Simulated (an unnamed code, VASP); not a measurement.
# InAs in VASP and in the unnamed code

```xyz
2
Lattice="-0.0181 3.0313 3.0540 3.0313 -0.0181 3.0540 3.0133 3.0133 0.0000" Properties=species:S:1:pos:R:3 pbc="T T T"
In    0.0000    0.0000   -0.0063
As    1.5066    1.5066    1.5332
```

Change from the starting cell: strained cell.

Alike in both runs: functional PBEsol; k mesh 10 × 10 × 10; occupations gaussian, width 0.1 eV; no spin polarisation.

The unnamed code relaxed the structure, and its values are those at the end. VASP's run is a single point on that final structure, the one shown.

```csv
,VASP,unnamed code
version,VASP 6.6.1,unnamed code
potentials or method,"VASP PAW PBE potentials, release 64 (In_d, As), cutoff 500 eV","scalar-relativistic, plane waves, PAW"
valence electrons in the cell,18,28
```

|  | VASP | unnamed code | unnamed code less VASP |
| --- | --- | --- | --- |
| gap on the k mesh at the Fermi level (eV) | none | none | - |
| pressure (GPa) | 0.4 | 0.3 | -0.09 |

VASP's potentials were made for PBE, not for PBEsol. A gap of «none» marks a metal or a gap that the smearing closes. VASP's potentials hold 18 valence electrons a cell and the unnamed code's 28, so a difference there can come from the potentials and not from the codes. The unnamed code's warnings: stress scf threshold loose.

Cost of the runs:

|  | VASP | unnamed code |
| --- | --- | --- |
| wall time | not given | 15 s |
| run on | 1 core | 4 threads |
| processor | Intel Xeon 8259CL | Intel Xeon Platinum 8259CL (Skylake/Cascade Lake) |
| launch command | `mpirun -np 1 vasp_std > vasp.out` | `dft run input.yaml --threads 4 --pin off --max-ram 8192MiB --backend cpu --events-out ev --progress --plain --runs-dir out` |

Each time is that of a single run on a shared host, so it is rough. The unnamed code's time covers its whole relaxation, of 3 steps. The unnamed code was a development build. These times show the scale of the cost.
